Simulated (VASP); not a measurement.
# Cu (P-1) in VASP: a series of runs, part 3 of 3

VASP 6.6.1.

### Step 6. Single point, B3LYP

This run uses another cell than the first one, of 12.57 Å³/atom.

The input, POSCAR:

```
Cu
1.0
   -0.0070696687      1.8621915529      1.8103476389
    1.8403635845     -0.0324995438      1.8345310687
    1.8166259723      1.8619973451     -0.0074135321
Cu
1
Direct
    0.0000000000      0.0000000000      0.0000000000
```

The input, INCAR.step1:

```
SYSTEM = Cu
  ALGO = Normal
  EDIFF = 1E-5
  ENCUT = 520
  GGA = PE
  ISIF = 2
  ISMEAR = -1
  LASPH = .TRUE.
  LREAL = .FALSE.
  LWAVE = .TRUE.
  NBANDS = 12
  NELM = 80
  PREC = Accurate
  SIGMA = 0.05
```

The input, INCAR.step2:

```
SYSTEM = Cu
  AEXX = 0.2
  AGGAC = 0.81
  AGGAX = 0.72
  ALDAC = 0.19
  ALGO = Normal
  EDIFF = 1E-6
  ENCUT = 520
  GGA = B3
  ISIF = 2
  ISMEAR = -1
  ISTART = 1
  LASPH = .TRUE.
  LCHARG = .TRUE.
  LELF = .TRUE.
  LHFCALC = .TRUE.
  LREAL = .FALSE.
  LVHAR = .TRUE.
  LWAVE = .FALSE.
  NBANDS = 12
  NELM = 80
  PREC = Accurate
  PRECFOCK = Normal
  SIGMA = 0.05
```

The input, KPOINTS:

```
k-points
0
G
  7 6 7
  0 0 0
```

Potentials or basis: VASP PAW PBE potentials, release 64 (Cu).

Started as:

```bash
$ cat potpaw_PBE.64/Cu/POTCAR > POTCAR
$ cp INCAR.step1 INCAR
$ mpirun -np 1 vasp_std > vasp.out
$ cp INCAR.step2 INCAR
$ mpirun -np 1 vasp_std > vasp.out
```

OUTCAR:

```text
SYSTEM = Cu
   AEXX = 0.2
   EDIFF = 1E-6
   ENCUT = 520
   GGA = B3
   ISIF = 2
   ISMEAR = -1
   ISTART = 1
   LASPH = .TRUE.
   LHFCALC = .TRUE.
   LREAL = .FALSE.
   NELM = 80
   PREC = Accurate
   PRECFOCK = Normal

 ion  position               nearest neighbor table
   1  0.000  0.000  0.000-

  LATTYP: Found a triclinic cell.
 ALAT       =     2.5987494272
 B/A-ratio  =     1.4054733806
 C/A-ratio  =     2.2233459927
 COS(alpha) =     0.0031476795
 COS(beta)  =     0.6689259385
 COS(gamma) =     0.7092357879

  Lattice vectors:

 A1 = (  -1.8403635845,   0.0324995438,  -1.8345310687)
 A2 = (  -0.0166679435,   0.0323053360,  -3.6522922397)
 A3 = (  -5.4806851978,  -1.8293035935,  -0.0093563656)

Analysis of symmetry for initial positions (statically):
=====================================================================
 Subroutine PRICEL returns:
 Original cell was already a primitive cell.

 Routine SETGRP: Setting up the symmetry group for a
 triclinic supercell.

 Subroutine GETGRP returns: Found  2 space group operations
 (whereof  2 operations were pure point group operations)
 out of a pool of  2 trial point group operations.

The static configuration has the point symmetry S_2 .

Analysis of symmetry for dynamics (positions and initial velocities):
=====================================================================
 Subroutine PRICEL returns:
 Original cell was already a primitive cell.

 Routine SETGRP: Setting up the symmetry group for a
 triclinic supercell.

 Subroutine GETGRP returns: Found  2 space group operations
 (whereof  2 operations were pure point group operations)
 out of a pool of  2 trial point group operations.

The dynamic configuration has the point symmetry S_2 .

 Subroutine INISYM returns: Found  2 space group operations
[... 124 lines left out ...]
   NKREDX  =     1    reduce k-point grid by
   NKREDY  =     1    reduce k-point grid by
   NKREDZ  =     1    reduce k-point grid by
   AEXX    =    0.2000 exact exchange contribution
   HFSCREEN=    0.0000 screening length (either q_TF or 0.3 A-1)
   HFSCREENC=   0.0000 screening length for correlation (either q_TF or 0.3 A-1)
   ENCUTFOCK=  -1.0 apply spherical cutoff to Coloumb kernel
   IVDW    =     0    specifies the selected vdW correction
   LEPSILON=     F    determine dielectric tensor
   LRPA    =     F    only Hartree local field effects (RPA)
 non-spin polarized calculation
  energy-cutoff  :      520.00
  volume of cell :       12.57
 maximum number of plane-waves:       347
  NGX = 16; NGY = 16; NGZ = 16

 number of electron      10.9999992 magnetization

 Free energy of the ion-electron system (eV)
  ---------------------------------------------------
  ext. energy  EPLUGINS =         0.00000000
  ---------------------------------------------------
  free energy    TOTEN  =        -3.23994877 eV

  energy without entropy =       -3.23943382  energy(sigma->0) =       -3.23969130

 E-fermi :   6.5886     XC(G=0):  -9.8432

 val. band max:        6.5867843603   @ k =   0.2857   0.5000   0.1429
 cond. band min:       7.1062999741   @ k =   0.2857   0.5000   0.4286
 fundamental gap:      0.5195156138
 Fermi energy:         6.5886014315

 k-point     1 :       0.0000    0.0000    0.0000
  band No.  band energies     occupation
      1      -3.0041      2.00000
      2       2.4124      2.00000
      3       2.5573      2.00000
      4       2.5827      2.00000
      5       3.1997      2.00000
      6       3.3155      2.00000
      7      30.4382      0.00000
      8      32.1416      0.00000
      9      32.9390      0.00000
     10      33.1892      0.00000
     11      34.7905      0.00000
     12      35.5617      0.00000
[... 331 lines left out ...]
 k-point    24 :       0.1429   -0.0000    0.1429
  band No.  band energies     occupation
      1      -2.0131      2.00000
      2       2.1932      2.00000
      3       2.7711      2.00000
      4       2.8132      2.00000
      5       2.9877      2.00000
      6       3.4076      2.00000
      7      27.9297      0.00000
      8      28.5911      0.00000
      9      28.8681      0.00000
     10      30.3567      0.00000
     11      33.3067      0.00000
     12      38.9631      0.00000

 [... further k-points ...]

------------------------ aborting loop because EDIFF is reached ----------------------------------------

  FORCE on cell =-STRESS in cart. coord.  units (eV):
  Direction    XX          YY          ZZ          XY          YZ          ZX
  --------------------------------------------------------------------------------------
  -------------------------------------------------------------------------------------
  Total        0.0160242      0.0142491      0.0137970     -0.0001721      0.0014439      0.0000452
  in kB        2.0430875      1.8167583      1.7591239     -0.0219412      0.1840910      0.0057571
  external PRESSURE =       1.8729899 kB  Pullay stress =       0.0000000 kB

 VOLUME and BASIS-vectors are now :
 -----------------------------------------------------------------------------
  energy-cutoff  :      520.00
  volume of cell :       12.57
      direct lattice vectors                 reciprocal lattice vectors
    -0.007069669  1.862191553  1.810347639    -0.271814847  0.266295975  0.277396580
     1.840363584 -0.032499544  1.834531069     0.269349234 -0.261709964  0.270256543
     1.816625972  1.861997345 -0.007413532     0.276544454  0.266166024 -0.272708420

 POSITION                                       TOTAL-FORCE (eV/Angst)
 -----------------------------------------------------------------------------------
      0.00000      0.00000      0.00000         0.000000      0.000000      0.000000
 -----------------------------------------------------------------------------------
    total drift:                                0.000000     -0.000000     -0.000000

  FREE ENERGIE OF THE ION-ELECTRON SYSTEM (eV)
  ---------------------------------------------------
  free  energy   TOTEN  =        -3.2399487711 eV

  energy  without entropy=       -3.2394338211  energy(sigma->0) =       -3.23969130
```

OUTCAR.step1:

```text
SYSTEM = Cu
   EDIFF = 1E-5
   ENCUT = 520
   GGA = PE
   ISIF = 2
   ISMEAR = -1
   LASPH = .TRUE.
[... 581 lines left out ...]
 -----------------------------------------------------------------------------------
      0.00000      0.00000      0.00000         0.000000     -0.000000     -0.000000
 -----------------------------------------------------------------------------------
    total drift:                               -0.000000     -0.000000     -0.000000

  FREE ENERGIE OF THE ION-ELECTRON SYSTEM (eV)
  ---------------------------------------------------
  free  energy   TOTEN  =        -3.7305376110 eV

  energy  without entropy=       -3.7285832244  energy(sigma->0) =       -3.72956042
```

OSZICAR.step1:

```text
N       E                     dE             d eps       ncg     rms          rms(c)
DAV:   1     0.443833145025E+02    0.44383E+02   -0.53541E+03  3836   0.149E+03
DAV:   2    -0.318331631914E+01   -0.47567E+02   -0.43830E+02  3648   0.205E+02
DAV:   3    -0.458791779136E+01   -0.14046E+01   -0.13968E+01  4172   0.405E+01
DAV:   4    -0.459705692762E+01   -0.91391E-02   -0.91379E-02  3972   0.291E+00
DAV:   5    -0.459714911205E+01   -0.92184E-04   -0.92183E-04  4220   0.297E-01    0.754E+00
DAV:   6    -0.415380983732E+01    0.44334E+00   -0.15156E+01  4256   0.721E+01    0.423E+00
DAV:   7    -0.374078086312E+01    0.41303E+00   -0.24858E+00  4212   0.295E+01    0.497E-01
DAV:   8    -0.373275849740E+01    0.80224E-02   -0.71453E-03  4356   0.158E+00    0.362E-01
DAV:   9    -0.373055197308E+01    0.22065E-02   -0.14846E-02  4388   0.209E+00    0.444E-02
DAV:  10    -0.373054050712E+01    0.11466E-04   -0.63745E-05  4796   0.135E-01    0.198E-02
DAV:  11    -0.373053761100E+01    0.28961E-05   -0.14175E-05  2380   0.709E-02
   1 F= -.37305376E+01 E0= -.37295604E+01  d E =-.195439E-02
```

It took 1.7 h on 1 thread of Oxide Virtual Turin-like, shared host; peak memory 0.12 GiB.

Results:

- Free energy: -3.2399 eV
- Pressure: 0.2 GPa
- Band gap on the k mesh: zero (an odd number of electrons rules out a gap without spin polarisation)

Levels at points of the mesh, in eV from the Fermi level:
| k point | band 2 | band 3 | band 4 | band 5 | band 6 | band 7 | band 8 | band 9 | band 10 | band 11 |
| --- | --- | --- | --- | --- | --- | --- | --- | --- | --- | --- |
| (0.00, 0.00, 0.00) | -4.18 | -4.03 | -4.01 | -3.39 | -3.27 | 23.85 | 25.55 | 26.35 | 26.60 | 28.20 |
| (0.00, 0.50, 0.00) | -4.15 | -4.07 | -2.72 | -2.67 | -0.76 | 4.24 | 22.45 | 23.34 | 23.76 | 26.28 |

Caveat: the k points lie up to 0.48 Å⁻¹ apart, too coarse for converged energies and pressures of a metal; the PAW data sets were made with another functional, which shifts forces and pressure a little.

### Step 7. The runs side by side

```csv
task,level,cell,k mesh,cutoff (eV),grid for exact exchange (PRECFOCK),share of exact exchange,gap on the mesh (eV),pressure (GPa)
relaxation of cell and atoms,PBEsol,"relaxed to 5 GPa from a = 2.565, b = 2.598, c = 2.506 Å, angles 60.0, 60.3, 59.7°, 1 atom",13 × 12 × 13,600,-,-,none,4.9
relaxation of cell and atoms,PBEsol,"relaxed to 10 GPa from a = 2.565, b = 2.598, c = 2.506 Å, angles 60.0, 60.3, 59.7°, 1 atom",13 × 12 × 13,600,-,-,none,10.0
relaxation of cell and atoms,PBEsol,"relaxed to 20 GPa from a = 2.565, b = 2.598, c = 2.506 Å, angles 60.0, 60.3, 59.7°, 1 atom",13 × 12 × 13,600,-,-,none,20.0
relaxation of cell and atoms,PBEsol,"relaxed to 30 GPa from a = 2.565, b = 2.598, c = 2.506 Å, angles 60.0, 60.3, 59.7°, 1 atom",13 × 12 × 13,600,-,-,none,30.0
single point,B3LYP,"a = 2.597, b = 2.599, c = 2.601 Å, angles 61.1, 59.4, 61.2°, 1 atom",7 × 6 × 7,520,Normal,0.2,none,0.2
```

Alike in all rows: potentials or basis VASP PAW PBE potentials, release 64 (Cu); no spin polarisation; smearing fermi-dirac 0.05 eV.

Caveats: some runs use coarse meshes; the PAW data sets were made with another functional, which shifts forces and pressure a little; the cell is relaxed towards a set pressure, so the run minimises the enthalpy, not the energy (at least some runs); the volume moved by over 15 % at a fixed basis, so the end points are rough (at least some runs).

Total energies depend on the potentials used, so only differences within one code and one set of settings carry meaning.

The gap in the log of VASP goes by the Fermi energy; the results here count the filled bands.